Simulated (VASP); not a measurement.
# GaSb (I-4m2) in VASP: single point with PBEsol

Aim: the single point of GaSb with PBEsol.

Program: VASP 6.6.1. These are calculated values, not measurements. Logs are shortened: lines on timing, memory, paths and dates and some standing lists are left out, and cuts for length are marked.

## (1) The cell of the first run

Symmetry: I-4m2, No. 119, tetragonal system. Conventional cell: a = 5.507 Å, b = 5.507 Å, c = 3.181 Å, α = 90.00°, β = 90.00°, γ = 90.00°. Ga (site symmetry -4m2) has 8 Sb at 2.87 to 3.64 Å and 2 Ga at 3.18 Å within 3.8 Å. Within 3.8 Å of Sb (site symmetry -4m2) lie 8 Ga at 2.87 to 3.64 Å and 2 Sb at 3.18 Å.

## (2) Single point, PBEsol

File INCAR:

```
SYSTEM = GaSb
  PREC = Accurate
  ENCUT = 500
  EDIFF = 1E-6
  ISMEAR = -1
  SIGMA = 0.05
  LREAL = .FALSE.
  LASPH = .TRUE.
  NELM = 120
  ALGO = Normal
  ISIF = 2
  LWAVE = .FALSE.
  LCHARG = .FALSE.
  GGA = PS
  NBANDS = 16
  GGA_COMPAT = .FALSE.
```

File KPOINTS:

```
Automatic mesh
0
G
  6 6 6
  0 0 0
```

File POSCAR:

```
GaSb
1.0
   -2.7534340000      2.7534340000      1.5907070000
    2.7534340000     -2.7534340000      1.5907070000
    2.7534340000      2.7534340000     -1.5907070000
Ga Sb
1 1
Direct
    0.2500000000      0.7500000000      0.5000000000
    0.0000000000      0.0000000000      0.0000000000
```

Potentials or basis: VASP PAW PBE potentials, release 64 (Ga_d, Sb).

Started as:

```bash
$ cat potpaw_PBE.64/Ga_d/POTCAR potpaw_PBE.64/Sb/POTCAR > POTCAR
$ mpirun -np 1 vasp_std > vasp.out
```

OUTCAR:

```text
SYSTEM = GaSb
   PREC = Accurate
   ENCUT = 500
   EDIFF = 1E-6
   ISMEAR = -1
   LREAL = .FALSE.
   LASPH = .TRUE.
   NELM = 120
   ISIF = 2
   GGA = PS

 ion  position               nearest neighbor table
   1  0.250  0.750  0.500-   2 2.87   2 2.87   2 2.87   2 2.87
   2  0.000  0.000  0.000-   1 2.87   1 2.87   1 2.87   1 2.87

  LATTYP: Found a body centered tetragonal cell.
 ALAT       =     5.5068680000
 C/A-ratio  =     0.5777174975

  Lattice vectors:

 A1 = (  -2.7534340000,   2.7534340000,   1.5907070000)
 A2 = (   2.7534340000,  -2.7534340000,   1.5907070000)
 A3 = (   2.7534340000,   2.7534340000,  -1.5907070000)

Analysis of symmetry for initial positions (statically):
=====================================================================
 Subroutine PRICEL returns:
 Original cell was already a primitive cell.

 Routine SETGRP: Setting up the symmetry group for a
 body centered tetragonal supercell.

 Subroutine GETGRP returns: Found  8 space group operations
 (whereof  8 operations were pure point group operations)
 out of a pool of 16 trial point group operations.

The static configuration has the point symmetry D_2d.

Analysis of symmetry for dynamics (positions and initial velocities):
=====================================================================
 Subroutine PRICEL returns:
 Original cell was already a primitive cell.

 Routine SETGRP: Setting up the symmetry group for a
 body centered tetragonal supercell.

 Subroutine GETGRP returns: Found  8 space group operations
 (whereof  8 operations were pure point group operations)
 out of a pool of 16 trial point group operations.

The dynamic configuration has the point symmetry D_2d.

 Subroutine INISYM returns: Found  8 space group operations
 (whereof  8 operations are pure point group operations),
 and found     1 'primitive' translations

----------------------------------------------------------------------------------------

                                     Primitive cell

  volume of cell :      48.2391

  direct lattice vectors                    reciprocal lattice vectors
[... 73 lines left out ...]
   dimension x,y,z NGXF=    64 NGYF=   64 NGZF=   64
   ions per type =               1   1
   NGX,Y,Z   is equivalent  to a cutoff of  12.65, 12.65, 12.65 a.u.
   NGXF,Y,Z  is equivalent  to a cutoff of  25.29, 25.29, 25.29 a.u.
 SYSTEM =  GaSb
   PREC   = accura    normal or accurate (medium, high low for compatibility)
   ISTART =      0    job   : 0-new  1-cont  2-samecut
   ICHARG =      2    charge: 1-file 2-atom 10-const
   ISPIN  =      1    spin polarized calculation?
   LNONCOLLINEAR =      F non collinear calculations
   LSORBIT =      F    spin-orbit coupling
   LASPH  =      T    aspherical Exc in radial PAW
   ENCUT  =  500.0 eV  36.75 Ry    6.06 a.u.   7.67  7.67  7.67*2*pi/ulx,y,z
   NELM   =    120;   NELMIN=  2; NELMDL= -5     # of ELM steps
   EDIFF  = 0.1E-05   stopping-criterion for ELM
   LREAL  =      F    real-space projection
   EDIFFG = 0.1E-04   stopping-criterion for IOM
   NSW    =      0    number of steps for IOM
   IBRION =     -1    ionic relax: 0-MD 1-quasi-New 2-CG
   NFREE  =      0    steps in history (QN), initial steepest desc. (CG)
   ISIF   =      2    stress and relaxation
   ISYM   =      2    0-nonsym 1-usesym 2-fastsym
   POTIM  = 0.5000    time-step for ionic-motion
   TEBEG  =    0.0;   TEEND  =   0.0 temperature during run
   PSTRESS=    0.0 pullay stress
   NELECT =      18.0000    total number of electrons
   NUPDOWN=      -1.0000    fix difference up-down
   EMIN   =  10.00;   EMAX   =-10.00  energy-range for DOS
   EFERMI =   0.00;   METHOD = LEGACY
   ISMEAR =    -1;   SIGMA  =   0.05  broadening in eV -4-tet -1-fermi 0-gaus
   EFERMI_NEDOS =   21; number of points for ismear=-14 and -15
   IALGO  =     38    algorithm
   IMIX   =      4    mixing-type and parameters
     AMIX     =   0.40;   BMIX     =  1.00
     AMIX_MAG =   1.60;   BMIX_MAG =  1.00
  volume/ion in A,a.u.               =      24.12       162.77
  Fermi-wavevector in a.u.,A,eV,Ry     =   1.178598  2.227228 18.899772  1.389094
  Thomas-Fermi vector in A             =   2.314924
   LORBIT       =      0    0 simple, 1 ext, 2 COOP (PROOUT), +10 PAW based schemes
   GGA     = PS    functional components
   LHFCALC =     F    Hartree Fock is set to
   AEXX    =    0.0000 exact exchange contribution
   IVDW    =     0    specifies the selected vdW correction
   LEPSILON=     F    determine dielectric tensor
   LRPA    =     F    only Hartree local field effects (RPA)
 non-spin polarized calculation
  energy-cutoff  :      500.00
  volume of cell :       48.24
 maximum number of plane-waves:      1253
 NGX is ok and might be reduce to    32

 number of electron      17.9999994 magnetization

 Free energy of the ion-electron system (eV)
  ---------------------------------------------------
  ext. energy  EPLUGINS =         0.00000000
  ---------------------------------------------------
  free energy    TOTEN  =        -7.84350369 eV

  energy without entropy =       -7.83643995  energy(sigma->0) =       -7.83997182

 E-fermi :   6.5764     XC(G=0): -10.3599

 val. band max:        6.5197827876   @ k =   0.3333   0.1667   0.0000
 cond. band min:       6.8409759694   @ k =   0.3333   0.0000   0.0000
 fundamental gap:      0.3211931818
 Fermi energy:         6.5763800365

 k-point     1 :       0.0000    0.0000    0.0000
  band No.  band energies     occupation
      1      -8.4555      2.00000
      2      -8.3666      2.00000
      3      -8.3592      2.00000
      4      -8.3414      2.00000
      5      -8.3414      2.00000
      6      -5.5431      2.00000
[... 433 lines left out ...]
      3      -8.3833      2.00000
      4      -8.3357      2.00000
      5      -8.3223      2.00000
      6      -2.1886      2.00000
[... 8 lines left out ...]
     15      16.3400      0.00000
     16      18.3237      0.00000

 [... further k-points ...]
[... 5 lines left out ...]
  --------------------------------------------------------------------------------------
  -------------------------------------------------------------------------------------
  Total       -0.4908331     -0.4908331     -1.4164619      0.0000000      0.0000000      0.0000000
  in kB      -16.3021515    -16.3021515    -47.0452681      0.0000000      0.0000000      0.0000000
  external PRESSURE =     -26.5498570 kB  Pullay stress =       0.0000000 kB

 VOLUME and BASIS-vectors are now :
 -----------------------------------------------------------------------------
  energy-cutoff  :      500.00
  volume of cell :       48.24
      direct lattice vectors                 reciprocal lattice vectors
    -2.753434000  2.753434000  1.590707000     0.000000000  0.181591424  0.314325643
     2.753434000 -2.753434000  1.590707000     0.181591424  0.000000000  0.314325643
     2.753434000  2.753434000 -1.590707000     0.181591424  0.181591424  0.000000000

 POSITION                                       TOTAL-FORCE (eV/Angst)
 -----------------------------------------------------------------------------------
      2.75343      0.00000      0.79535         0.000000      0.000000     -0.000000
      0.00000      0.00000      0.00000        -0.000000     -0.000000      0.000000
 -----------------------------------------------------------------------------------
    total drift:                                0.000000     -0.000000     -0.000000

  FREE ENERGIE OF THE ION-ELECTRON SYSTEM (eV)
  ---------------------------------------------------
  free  energy   TOTEN  =        -7.8435036873 eV

  energy  without entropy=       -7.8364399471  energy(sigma->0) =       -7.83997182
```

Wall time 28 s (1 thread of Intel Xeon 8259CL, shared host); peak memory 0.18 GiB.

Results:

* Free energy: -7.8435 eV
* Pressure: -2.7 GPa
* Band gap on the k mesh: zero (bands 9 and 10 overlap by 4.82 eV)

Stress tensor (GPa, compression positive):
```
-1.63  0.00  0.00
 0.00 -1.63  0.00
 0.00  0.00 -4.70
```

Caveat: the k points lie up to 0.38 Å⁻¹ apart, too coarse for converged energies and pressures of a metal; the PAW data sets were made with another functional, which shifts forces and pressure a little; spin-orbit coupling is left out, which moves the levels of the heavy elements.

The gap in the log of VASP goes by the Fermi energy; the results here count the filled bands.